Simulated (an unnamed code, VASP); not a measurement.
**PbS: VASP beside the unnamed code**

```
Pb S
1.0
     2.11266    1.21975    3.45192
    -2.11266    1.21975    3.45192
     0.00000   -2.43949    3.45192
Pb S
1 1
Cartesian
  0.0000 0.0000 10.1545
  0.0000 0.0000 4.9193
```

Alike in both runs: task single point; functional HSE06; k mesh 4 × 4 × 4; no spin polarisation.

```csv
,VASP,unnamed code
version,VASP 6.6.1,unnamed code
potentials or method,"VASP PAW PBE potentials, release 64 (Pb_d, S), cutoff 400 eV","plane waves, PAW"
occupations,"gaussian, width 0.01 eV",fixed
valence electrons in the cell,20,20
```

VASP gave:

```
gap on the k mesh at the Fermi level (eV) : 0.91
```

Problem. Estimate the unnamed code's values.

Solution. gap on the k mesh at the Fermi level (eV): 0.90.

The k mesh is coarse, so the values compare programs but aren't converged. Spin-orbit coupling is off throughout.
